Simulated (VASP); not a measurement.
# GaAs (F-43m) in VASP: a series of runs

The runs below take GaAs through single point, with PBE.

All numbers are computed with VASP 6.6.1; they aren't measurements. Logs are shortened: lines on timing, memory, paths and dates and some standing lists are left out, and cuts for length are marked.

## Step 1: The cell of the first run

It takes space group F-43m (No. 216, cubic). Conventional cell: a = 5.666 Å, b = 5.666 Å, c = 5.666 Å, α = 90.00°, β = 90.00°, γ = 90.00°. Within 3.2 Å of Ga (site symmetry -43m) lie 4 As at 2.45 Å. Within 3.2 Å of As (site symmetry -43m) lie 4 Ga at 2.45 Å.

## Step 2: Single point, PBE

File INCAR:

```
PREC = Accurate
ENCUT = 500
EDIFF = 1E-6
ISMEAR = 0
SIGMA = 0.01
LREAL = F
LASPH = T
NELM = 120
ALGO = Normal
ISIF = 2
LWAVE = F
LCHARG = F
GGA = PE
NBANDS = 16
GGA_COMPAT = F
```

File KPOINTS:

```
regular mesh
0
Gamma
  12 12 12
```

File POSCAR:

```
GaAs
1.0
    0.0000000000      2.8330850955      2.8330850955
    2.8330850955      0.0000000000      2.8330850955
    2.8330850955      2.8330850955      0.0000000000
Ga As
1 1
Direct
    0.0000000000      0.0000000000      0.0000000000
    0.2500000000      0.2500000000      0.2500000000
```

Potentials or basis: VASP PAW PBE potentials, release 64 (Ga_d, As).

Run with:

```
$ cat potpaw_PBE.64/Ga_d/POTCAR potpaw_PBE.64/As/POTCAR > POTCAR
$ mpirun -np 1 vasp_std > vasp.out
```

OUTCAR:

```text
PREC = Accurate
   ENCUT = 500
   EDIFF = 1E-6
   ISMEAR = 0
   LREAL = F
   LASPH = T
   NELM = 120
   ISIF = 2
   GGA = PE

 ion  position               nearest neighbor table
   1  0.000  0.000  0.000-   2 2.45   2 2.45   2 2.45   2 2.45
   2  0.250  0.250  0.250-   1 2.45   1 2.45   1 2.45   1 2.45

  LATTYP: Found a face centered cubic cell.
 ALAT       =     5.6661701910

  Lattice vectors:

 A1 = (   0.0000000000,   2.8330850955,   2.8330850955)
 A2 = (   2.8330850955,   0.0000000000,   2.8330850955)
 A3 = (   2.8330850955,   2.8330850955,   0.0000000000)

Analysis of symmetry for initial positions (statically):
=====================================================================
 Subroutine PRICEL returns:
 Original cell was already a primitive cell.

 Routine SETGRP: Setting up the symmetry group for a
 face centered cubic supercell.

 Subroutine GETGRP returns: Found 24 space group operations
 (whereof 24 operations were pure point group operations)
 out of a pool of 48 trial point group operations.

The static configuration has the point symmetry T_d .

Analysis of symmetry for dynamics (positions and initial velocities):
=====================================================================
 Subroutine PRICEL returns:
 Original cell was already a primitive cell.

 Routine SETGRP: Setting up the symmetry group for a
 face centered cubic supercell.

 Subroutine GETGRP returns: Found 24 space group operations
 (whereof 24 operations were pure point group operations)
 out of a pool of 48 trial point group operations.

The dynamic configuration has the point symmetry T_d .

 Subroutine INISYM returns: Found 24 space group operations
 (whereof 24 operations are pure point group operations),
 and found     1 'primitive' translations

----------------------------------------------------------------------------------------

                                     Primitive cell

  volume of cell :      45.4788

  direct lattice vectors                    reciprocal lattice vectors
     0.000000000  2.833085095  2.833085095    -0.176486051  0.176486051  0.176486051
     2.833085095  0.000000000  2.833085095     0.176486051 -0.176486051  0.176486051
     2.833085095  2.833085095  0.000000000     0.176486051  0.176486051 -0.176486051

  length of vectors
     4.006587365  4.006587365  4.006587365     0.305682807  0.305682807  0.305682807

  position of ions in fractional coordinates (direct lattice)
     0.000000000  0.000000000  0.000000000
     0.250000000  0.250000000  0.250000000

[... 76 lines left out ...]
   EDIFF  = 0.1E-05   stopping-criterion for ELM
   LREAL  =      F    real-space projection
   EDIFFG = 0.1E-04   stopping-criterion for IOM
   NSW    =      0    number of steps for IOM
   IBRION =     -1    ionic relax: 0-MD 1-quasi-New 2-CG
   NFREE  =      0    steps in history (QN), initial steepest desc. (CG)
   ISIF   =      2    stress and relaxation
   ISYM   =      2    0-nonsym 1-usesym 2-fastsym
   POTIM  = 0.5000    time-step for ionic-motion
   TEBEG  =    0.0;   TEEND  =   0.0 temperature during run
   PSTRESS=    0.0 pullay stress
   NELECT =      18.0000    total number of electrons
   NUPDOWN=      -1.0000    fix difference up-down
   EMIN   =  10.00;   EMAX   =-10.00  energy-range for DOS
   EFERMI =   0.00;   METHOD = LEGACY
   ISMEAR =     0;   SIGMA  =   0.01  broadening in eV -4-tet -1-fermi 0-gaus
   EFERMI_NEDOS =   21; number of points for ismear=-14 and -15
   IALGO  =     38    algorithm
   IMIX   =      4    mixing-type and parameters
     AMIX     =   0.40;   BMIX     =  1.00
     AMIX_MAG =   1.60;   BMIX_MAG =  1.00
  volume/ion in A,a.u.               =      22.74       153.45
  Fermi-wavevector in a.u.,A,eV,Ry     =   1.201977  2.271407 19.656990  1.444748
  Thomas-Fermi vector in A             =   2.337771
   LORBIT       =      0    0 simple, 1 ext, 2 COOP (PROOUT), +10 PAW based schemes
   GGA     = PE    functional components
   LHFCALC =     F    Hartree Fock is set to
   AEXX    =    0.0000 exact exchange contribution
   IVDW    =     0    specifies the selected vdW correction
   LEPSILON=     F    determine dielectric tensor
   LRPA    =     F    only Hartree local field effects (RPA)
 non-spin polarized calculation
 Gauss-broadening in eV      SIGMA  =   0.01
  energy-cutoff  :      500.00
  volume of cell :       45.48
 maximum number of plane-waves:      1185
 NGX is ok and might be reduce to    30
   NGX = 15   NGY = 15   NGZ = 15

 number of electron      17.9999990 magnetization

 Free energy of the ion-electron system (eV)
  ---------------------------------------------------
  ext. energy  EPLUGINS =         0.00000000
  ---------------------------------------------------
  free energy    TOTEN  =        -8.25772318 eV

  energy without entropy =       -8.25772318  energy(sigma->0) =       -8.25772318

 E-fermi :   3.9676     XC(G=0):  -9.5588

 val. band max:        3.8686684585   @ k =   0.0000   0.0000   0.0000
 cond. band min:       4.3396489239   @ k =   0.0000   0.0000   0.0000
 fundamental gap:      0.4709804654
 Fermi energy:         3.9676034098

 k-point     1 :       0.0000    0.0000    0.0000
  band No.  band energies     occupation
      1     -10.9250      2.00000
      2     -10.9250      2.00000
      3     -10.9250      2.00000
      4     -10.8474      2.00000
      5     -10.8474      2.00000
      6      -8.8095      2.00000
[... 433 lines left out ...]
      3     -10.8990      2.00000
      4     -10.8482      2.00000
      5     -10.8447      2.00000
      6      -6.8789      2.00000
[... 8 lines left out ...]
     15      14.2205      0.00000
     16      14.9632      0.00000

 [... further k-points ...]

------------------------ aborting loop because EDIFF is reached ----------------------------------------

  FORCE on cell =-STRESS in cart. coord.  units (eV):
  Direction    XX          YY          ZZ          XY          YZ          ZX
  --------------------------------------------------------------------------------------
  -------------------------------------------------------------------------------------
  Total        0.8414032      0.8414032      0.8414032      0.0000000      0.0000000      0.0000000
  in kB       29.6418887     29.6418887     29.6418887      0.0000000      0.0000000      0.0000000
  external PRESSURE =      29.6418887 kB  Pullay stress =       0.0000000 kB

 VOLUME and BASIS-vectors are now :
 -----------------------------------------------------------------------------
  energy-cutoff  :      500.00
  volume of cell :       45.48
      direct lattice vectors                 reciprocal lattice vectors
     0.000000000  2.833085095  2.833085095    -0.176486051  0.176486051  0.176486051
     2.833085095  0.000000000  2.833085095     0.176486051 -0.176486051  0.176486051
     2.833085095  2.833085095  0.000000000     0.176486051  0.176486051 -0.176486051

 POSITION                                       TOTAL-FORCE (eV/Angst)
 -----------------------------------------------------------------------------------
      0.00000      0.00000      0.00000        -0.000000     -0.000000     -0.000000
      1.41654      1.41654      1.41654         0.000000      0.000000      0.000000
 -----------------------------------------------------------------------------------
    total drift:                               -0.000000     -0.000000      0.000000

  FREE ENERGIE OF THE ION-ELECTRON SYSTEM (eV)
  ---------------------------------------------------
  free  energy   TOTEN  =        -8.2577231755 eV

  energy  without entropy=       -8.2577231755  energy(sigma->0) =       -8.25772318
```

It took 38 s on 1 thread of Intel Xeon (Emerald Rapids), shared host; peak memory 0.2 GiB.

What came out:

| Item | Value |
| --- | --- |
| Free energy | -8.2577 eV |
| Pressure | 3.0 GPa |
| Band gap on the k mesh | 0.47 eV |

Caveat: semilocal functionals underestimate gaps, and a narrow one can read as zero.

## Step 3: Single point, PBE

File INCAR:

```
PREC = Accurate ; ENCUT = 500
EDIFF = 1E-6 ; ISMEAR = 0
SIGMA = 0.01 ; LREAL = False
LASPH = True ; NELM = 120
ALGO = Normal ; ISIF = 2
LWAVE = False ; LCHARG = False
GGA = PE ; NBANDS = 16
GGA_COMPAT = False
```

File KPOINTS:

```
regular mesh
0
Gamma
  10 10 10
```

POSCAR is that of step 2.

Potentials or basis: VASP PAW PBE potentials, release 64 (Ga_d, As).

Run with:

```
$ cat potpaw_PBE.64/Ga_d/POTCAR potpaw_PBE.64/As/POTCAR > POTCAR
$ mpirun -np 1 vasp_std > vasp.out
```

OUTCAR:

```text
PREC = Accurate
   ENCUT = 500
   EDIFF = 1E-6
   ISMEAR = 0
   LREAL = False
   LASPH = True
   NELM = 120
   ISIF = 2
   GGA = PE

 ion  position               nearest neighbor table
   1  0.000  0.000  0.000-   2 2.45   2 2.45   2 2.45   2 2.45
   2  0.250  0.250  0.250-   1 2.45   1 2.45   1 2.45   1 2.45

  LATTYP: Found a face centered cubic cell.
 ALAT       =     5.6661701910

  Lattice vectors:

 A1 = (   0.0000000000,   2.8330850955,   2.8330850955)
 A2 = (   2.8330850955,   0.0000000000,   2.8330850955)
 A3 = (   2.8330850955,   2.8330850955,   0.0000000000)

Analysis of symmetry for initial positions (statically):
=====================================================================
 Subroutine PRICEL returns:
 Original cell was already a primitive cell.

 Routine SETGRP: Setting up the symmetry group for a
 face centered cubic supercell.

 Subroutine GETGRP returns: Found 24 space group operations
 (whereof 24 operations were pure point group operations)
 out of a pool of 48 trial point group operations.

The static configuration has the point symmetry T_d .

Analysis of symmetry for dynamics (positions and initial velocities):
=====================================================================
 Subroutine PRICEL returns:
 Original cell was already a primitive cell.

 Routine SETGRP: Setting up the symmetry group for a
 face centered cubic supercell.

 Subroutine GETGRP returns: Found 24 space group operations
 (whereof 24 operations were pure point group operations)
 out of a pool of 48 trial point group operations.

The dynamic configuration has the point symmetry T_d .

 Subroutine INISYM returns: Found 24 space group operations
 (whereof 24 operations are pure point group operations),
 and found     1 'primitive' translations

----------------------------------------------------------------------------------------

[... 111 lines left out ...]
     AMIX     =   0.40;   BMIX     =  1.00
     AMIX_MAG =   1.60;   BMIX_MAG =  1.00
  volume/ion in A,a.u.               =      22.74       153.45
  Fermi-wavevector in a.u.,A,eV,Ry     =   1.201977  2.271407 19.656990  1.444748
  Thomas-Fermi vector in A             =   2.337771
   LORBIT       =      0    0 simple, 1 ext, 2 COOP (PROOUT), +10 PAW based schemes
   GGA     = PE    functional components
   LHFCALC =     F    Hartree Fock is set to
   AEXX    =    0.0000 exact exchange contribution
   IVDW    =     0    specifies the selected vdW correction
   LEPSILON=     F    determine dielectric tensor
   LRPA    =     F    only Hartree local field effects (RPA)
 non-spin polarized calculation
 Gauss-broadening in eV      SIGMA  =   0.01
  energy-cutoff  :      500.00
  volume of cell :       45.48
 maximum number of plane-waves:      1179
 NGX is ok and might be reduce to    30
   NGX = 15   NGY = 15   NGZ = 15

 number of electron      17.9999990 magnetization

 Free energy of the ion-electron system (eV)
  ---------------------------------------------------
  ext. energy  EPLUGINS =         0.00000000
  ---------------------------------------------------
  free energy    TOTEN  =        -8.25680688 eV

  energy without entropy =       -8.25680688  energy(sigma->0) =       -8.25680688

 E-fermi :   3.9877     XC(G=0):  -9.5586

 val. band max:        3.8691860168   @ k =   0.0000   0.0000   0.0000
 cond. band min:       4.3399724192   @ k =   0.0000   0.0000   0.0000
 fundamental gap:      0.4707864024
 Fermi energy:         3.9877110348

 k-point     1 :       0.0000    0.0000    0.0000
  band No.  band energies     occupation
      1     -10.9254      2.00000
      2     -10.9254      2.00000
      3     -10.9254      2.00000
      4     -10.8478      2.00000
      5     -10.8478      2.00000
      6      -8.8090      2.00000
[... 433 lines left out ...]
      3     -10.8887      2.00000
      4     -10.8650      2.00000
      5     -10.8385      2.00000
      6      -7.0913      2.00000
[... 8 lines left out ...]
     15      16.1039      0.00000
     16      16.6676      0.00000

 [... further k-points ...]

------------------------ aborting loop because EDIFF is reached ----------------------------------------

  FORCE on cell =-STRESS in cart. coord.  units (eV):
  Direction    XX          YY          ZZ          XY          YZ          ZX
  --------------------------------------------------------------------------------------
  -------------------------------------------------------------------------------------
  Total        0.8394063      0.8394063      0.8394063      0.0000000      0.0000000      0.0000000
  in kB       29.5715396     29.5715396     29.5715396      0.0000000      0.0000000      0.0000000
  external PRESSURE =      29.5715396 kB  Pullay stress =       0.0000000 kB

 VOLUME and BASIS-vectors are now :
 -----------------------------------------------------------------------------
  energy-cutoff  :      500.00
  volume of cell :       45.48
      direct lattice vectors                 reciprocal lattice vectors
     0.000000000  2.833085095  2.833085095    -0.176486051  0.176486051  0.176486051
     2.833085095  0.000000000  2.833085095     0.176486051 -0.176486051  0.176486051
     2.833085095  2.833085095  0.000000000     0.176486051  0.176486051 -0.176486051

 POSITION                                       TOTAL-FORCE (eV/Angst)
 -----------------------------------------------------------------------------------
      0.00000      0.00000      0.00000        -0.000000     -0.000000     -0.000000
      1.41654      1.41654      1.41654         0.000000      0.000000      0.000000
 -----------------------------------------------------------------------------------
    total drift:                               -0.000000     -0.000000      0.000000

  FREE ENERGIE OF THE ION-ELECTRON SYSTEM (eV)
  ---------------------------------------------------
  free  energy   TOTEN  =        -8.2568068838 eV

  energy  without entropy=       -8.2568068838  energy(sigma->0) =       -8.25680688
```

OSZICAR:

```text
N       E                     dE             d eps       ncg     rms          rms(c)
DAV:   1     0.832942970015E+02    0.83294E+02   -0.87896E+03  1544   0.151E+03
DAV:   2    -0.185078768127E+01   -0.85145E+02   -0.81469E+02  1704   0.309E+02
DAV:   3    -0.831662890588E+01   -0.64658E+01   -0.64447E+01  1872   0.659E+01
DAV:   4    -0.841356654410E+01   -0.96938E-01   -0.96922E-01  1848   0.888E+00
DAV:   5    -0.841495076455E+01   -0.13842E-02   -0.13842E-02  1864   0.951E-01    0.288E+00
DAV:   6    -0.827479943143E+01    0.14015E+00   -0.21107E-01  2336   0.785E+00    0.174E+00
DAV:   7    -0.825546262629E+01    0.19337E-01   -0.62436E-02  1832   0.179E+00    0.560E-01
DAV:   8    -0.825629580658E+01   -0.83318E-03   -0.10198E-02  1816   0.113E+00    0.107E-01
DAV:   9    -0.825669100859E+01   -0.39520E-03   -0.93669E-04  1832   0.357E-01    0.507E-02
DAV:  10    -0.825675626081E+01   -0.65252E-04   -0.70681E-05  2024   0.862E-02    0.276E-02
DAV:  11    -0.825680657407E+01   -0.50313E-04   -0.70675E-05  1680   0.625E-02    0.311E-03
DAV:  12    -0.825680688376E+01   -0.30969E-06   -0.10841E-06  1584   0.150E-02
   1 F= -.82568069E+01 E0= -.82568069E+01  d E =-.165159E-65
```

stdout:

```text
POSCAR found type information on POSCAR GaAs
 POSCAR found :  2 types and       2 ions
 scaLAPACK will be used
 LDA part: xc-table for (Slater+PW92), standard interpolation
 POSCAR, INCAR and KPOINTS ok, starting setup
 FFT: planning ... GRIDC
 FFT: planning ... GRID_SOFT
 FFT: planning ... GRID
 WAVECAR not read
 entering main loop
```

Run time: 37 s. Hardware: 1 thread of Intel Xeon (Emerald Rapids), shared host; peak memory 0.18 GiB.

Results:

```
Free energy            : -8.2568 eV
Pressure               : 3.0 GPa
Band gap on the k mesh : 0.47 eV
```

Levels at points of the mesh, in eV from the valence-band top:
```csv
k point,band 5,band 6,band 7,band 8,band 9,band 10,band 11,band 12,band 13,band 14
"(0.00, 0.00, 0.00)",-14.72,-12.68,0.00,0.00,0.00,0.47,3.73,3.73,3.73,7.57
"(0.50, 0.00, 0.00)",-14.71,-10.93,-6.60,-1.13,-1.13,0.98,4.63,4.63,7.75,10.35
"(0.50, 0.50, 0.00)",-14.70,-10.20,-6.79,-2.65,-2.65,1.48,1.66,10.11,10.11,10.92
```

Caveat: semilocal functionals underestimate gaps, and a narrow one can read as zero.

## Step 4: Single point, PBE

File INCAR:

```
SYSTEM = GaAs
PREC = Accurate ; ENCUT = 500
EDIFF = 1E-6 ; ISMEAR = 0
SIGMA = 0.01 ; LREAL = .False.
LASPH = .True. ; NELM = 120
ALGO = Normal ; ISIF = 2
LWAVE = .False. ; LCHARG = .False.
GGA = PE ; NBANDS = 16
GGA_COMPAT = .False.
```

File KPOINTS:

```
Automatic mesh
0
Gamma
  16 16 16
  0 0 0
```

POSCAR is that of step 3.

Run with:

```
$ cat potpaw_PBE.64/Ga_d/POTCAR potpaw_PBE.64/As/POTCAR > POTCAR
$ mpirun -np 1 vasp_std > vasp.out
```

Wall time 92 s (1 thread of Intel Xeon 8481C, shared host); peak memory 0.25 GiB.

The run converged. Its results:

- Free energy: -8.2581 eV
- Pressure: 3.0 GPa
- Band gap on the k mesh: 0.47 eV

Levels at points of the mesh, in eV from the valence-band top:
```
           k point  band 5  band 6  band 7  band 8  band 9  band 10  band 11  band 12  band 13  band 14
(0.00, 0.00, 0.00)  -14.72  -12.68    0.00    0.00    0.00     0.47     3.73     3.73     3.73     7.57
(0.50, 0.00, 0.00)  -14.71  -10.93   -6.60   -1.13   -1.13     0.98     4.63     4.63     7.75    10.35
(0.50, 0.50, 0.00)  -14.70  -10.20   -6.79   -2.65   -2.65     1.48     1.66    10.11    10.11    10.92
```

Caveat: semilocal functionals underestimate gaps, and a narrow one can read as zero.

## Step 5: Summary

| k mesh | gap on the mesh (eV) | pressure (GPa) |
| --- | --- | --- |
| 12 × 12 × 12 | 0.47 | 3.0 |
| 10 × 10 × 10 | 0.47 | 3.0 |
| 16 × 16 × 16 | 0.47 | 3.0 |

Alike in all rows: task single point; level PBE; potentials or basis VASP PAW PBE potentials, release 64 (Ga_d, As); no spin polarisation; cell as given; cutoff (eV) 500; smearing gaussian 0.01 eV.

Caveats: semilocal functionals underestimate gaps, and a narrow one can read as zero.

Absolute energies hang on the potentials; compare differences alone.
